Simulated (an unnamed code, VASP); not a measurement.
## Two plane-wave programs on Ta4O

```xyz
5
Lattice="4.8262 0.0000 0.0000 -2.4131 4.1796 0.0000 0.0000 0.0000 3.5968" Properties=species:S:1:pos:R:3 pbc="T T T"
Ta    2.4131    0.0000    1.7984
Ta   -1.2065    2.0898    1.7984
Ta    1.2065    2.0898    1.7984
Ta    0.0000    0.0000    0.0000
O     0.0000    0.0000    1.7984
```

Alike in both runs: task single point; functional PBE; k mesh 6 × 6 × 6; occupations gaussian, width 0.1 eV; collinear spin.

|  | VASP | unnamed code |
| --- | --- | --- |
| version | VASP 6.6.1 | unnamed code |
| potentials or method | VASP PAW PBE potentials, release 64 (Ta_pv, O) | scalar-relativistic, plane waves, PAW |
| plane-wave cutoff (eV) | 520 | 420 |
| valence electrons in the cell | 50 | 58 |

```csv
,VASP,unnamed code,unnamed code less VASP
gap on the k mesh at the Fermi level (eV),none,none,-
net moment per atom (μB),0.00,0.00,0.000
```

A gap of «none» marks a metal or a gap that the smearing closes. The functional is the same, so the differences come from potentials, cutoffs and numerics. VASP's potentials hold 50 valence electrons a cell and the unnamed code's 58, so a difference there can come from the potentials and not from the codes. The unnamed code's warnings: seeded moment not kept.

Spin-orbit coupling is off throughout.

Cost of the runs:

|  | VASP | unnamed code |
| --- | --- | --- |
| wall time | not given | 5.9 s |
| run on | 1 core | 1 thread |
| processor | Intel Xeon 8259CL | AMD EPYC 9R45 (Zen 5) |
| launch command | `mpirun -np 1 vasp_std > vasp.out` | `dft run input.yaml --threads 1 --pin off --max-ram 2560MiB --backend cpu --events-out ev --progress --plain --runs-dir out` |

Each run was timed once on a shared host, so it is rough. A time includes anything else that the run computed. The unnamed code was a development build. These times show the scale of the cost.
